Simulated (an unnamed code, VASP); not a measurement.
# One calculation of B3C2Br, two programs

The input INCAR:

```
SYSTEM = B3C2Br
ALGO = Normal ; EDIFF = 1E-6
ENCUT = 520 ; GGA = PE
ISIF = 2 ; ISMEAR = 0
ISPIN = 2 ; LASPH = .True.
LCHARG = .False. ; LORBIT = 11
LREAL = .False. ; LWAVE = .False.
MAGMOM = 0 0 0 1 1 0 ; NBANDS = 25
NELM = 150 ; PREC = Accurate
SIGMA = 0.1
```

The input KPOINTS:

```
k-points
0
Gamma
  4 4 4
  0 0 0
```

POSCAR

```
B3C2Br
1.0
    4.4407195300      0.0000000000      0.0000000000
    0.0000000000      4.4407195300      0.0000000000
    0.0000000000      0.0000000000      4.8711756700
B C Br
3 2 1
Direct
    0.0000000000      0.0000000000      0.4867503800
    0.5000000000      0.5000000000      0.9798233800
    0.0000000000      0.0000000000      0.7510505800
    0.5000000000      0.0000000000      0.6874388700
    0.0000000000      0.5000000000      0.6874388700
    0.0000000000      0.0000000000      0.1773562600
```

Input for the unnamed code:

```yaml
crystal:
  lattice:
    - [4.44071953, 0.0, 0.0]
    - [0.0, 4.44071953, 0.0]
    - [0.0, 0.0, 4.87117567]
  atoms:
    - { symbol: B, position: [0.0, 0.0, 0.48675038] }
    - { symbol: B, position: [0.5, 0.5, 0.97982338] }
    - { symbol: B, position: [0.0, 0.0, 0.75105058] }
    - { symbol: C, position: [0.5, 0.0, 0.68743887], spin: 1.0 }
    - { symbol: C, position: [0.0, 0.5, 0.68743887], spin: 1.0 }
    - { symbol: Br, position: [0.0, 0.0, 0.17735626] }
basis:
  ecutwfc: 420
kpoints:
  mp_grid: { grid: [4, 4, 4] }
hamiltonian:
  xc: pbe
scf:
  occupations: { method: gaussian, width: 0.1 }
  lower_state_search: "off"
output:
  forces: true
  stress: true
  eigenvalues: true
  populations: true
magnetization:
  spin_polarized: true
```

Alike in both runs: task single point; functional PBE; k mesh 4 × 4 × 4; occupations gaussian, width 0.1 eV; collinear spin.

|  | VASP | unnamed code |
| --- | --- | --- |
| version | VASP 6.6.1 | unnamed code |
| potentials or method | VASP PAW PBE potentials, release 64 (B, C, Br) | scalar-relativistic, plane waves, PAW |
| plane-wave cutoff (eV) | 520 | 420 |
| valence electrons in the cell | 24 | 24 |

The unnamed code gave:

```
gap on the k mesh at the Fermi level (eV)                     : none
pressure (GPa)                                                : 14.4
traceless stress, the component that is largest in VASP (GPa) : 63.84
rms of the force components (eV/Å)                            : 4.790
net moment per atom (μB)                                      : 0.20
size of the moment on the site where the two differ most (μB) : 0.33
```

Problem. What did VASP give for the same quantities?

Solution. gap on the k mesh at the Fermi level (eV): none; pressure (GPa): 14.4; traceless stress, the component that is largest in VASP (GPa): 63.91; rms of the force components (eV/Å): 4.816; net moment per atom (μB): 0.20; size of the moment on the site where the two differ most (μB): 0.24.

Site moments also hang on the region over which each program counts them. Atom by atom the forces differ by 0.030 eV/Å (rms over components). A gap of «none» marks a metal or a gap that the smearing closes. With one functional, cell and mesh, what is left measures potentials, basis and numerics.

Run times:

- unnamed code: 13 s of wall time on 1 thread of an Arm Neoverse V2, started by `dft run input.yaml --threads 1 --pin off --max-ram 2560MiB --backend cpu --events-out ev --progress --plain --runs-dir out`.

Each time is that of a single run on a host shared with other jobs, which can slow it. A run may also have computed things that aren't shown. The unnamed code was a development build.
